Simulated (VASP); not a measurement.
Input of a VASP 6.6.1 run:

Contents of INCAR:

```
SYSTEM = AgBr
PREC     = Accurate       ! precision mode
ENCUT    = 500            ! plane-wave cutoff, eV
EDIFF    = 1E-6           ! SCF threshold, eV
ISMEAR   = 0              ! smearing method
SIGMA    = 0.01           ! smearing width, eV
LREAL    = .FALSE.        ! projectors in reciprocal space
LASPH    = .TRUE.         ! aspherical terms in the spheres
NELM     = 200            ! most SCF steps
ALGO     = Normal         ! electronic algorithm
ISIF     = 2              ! what is computed and relaxed
LWAVE    = .FALSE.        ! write WAVECAR
LCHARG   = .FALSE.        ! write CHGCAR
LNONCOLLINEAR= .TRUE.         ! non-collinear magnetism
MAGMOM   = 0 0 0 0 0 0    ! initial moments
LORBIT   = 11             ! projections on sites
LSORBIT  = .TRUE.         ! spin-orbit coupling
GGA_COMPAT= .FALSE.      
LORBMOM  = .TRUE.       
LMAXMIX  = 4              ! l up to which the mixer works
GGA      = CA             ! functional
NBANDS   = 30             ! bands
```

The input KPOINTS:

```
Automatic mesh
0
G
  6 6 6
  0 0 0
```

Contents of POSCAR:

```
AgBr
1.0
    0.0000000000      2.8701500000      2.8701500000
    2.8701500000      0.0000000000      2.8701500000
    2.8701500000      2.8701500000      0.0000000000
Ag Br
1 1
Direct
    0.0000000000      0.0000000000      0.0000000000
    0.5000000000      0.5000000000      0.5000000000
```

Potentials or basis: VASP PAW LDA potentials, release 64 (Ag, Br).

Run with:

```sh
$ cat potpaw_LDA.64/Ag/POTCAR potpaw_LDA.64/Br/POTCAR > POTCAR
$ mpirun -np 1 vasp_ncl > vasp.out
```

Task: What does it give for the pressure?

Result: -4.1 GPa.

Task: Predict the net moment.

Result: 0.00 μB per cell.

Moments on the atoms (μB; x, y, z):
```
Ag  0.00 0.00 0.00
Br  0.00 0.00 0.00
```

Caveat: the cell stands under tension.

Timing: the LDA single point with spin-orbit coupling behind this (2 atoms in its input) took 45 s of wall time on one MPI rank of Intel Xeon Platinum 8375C (Ice Lake). The host was shared, so the time is rough.
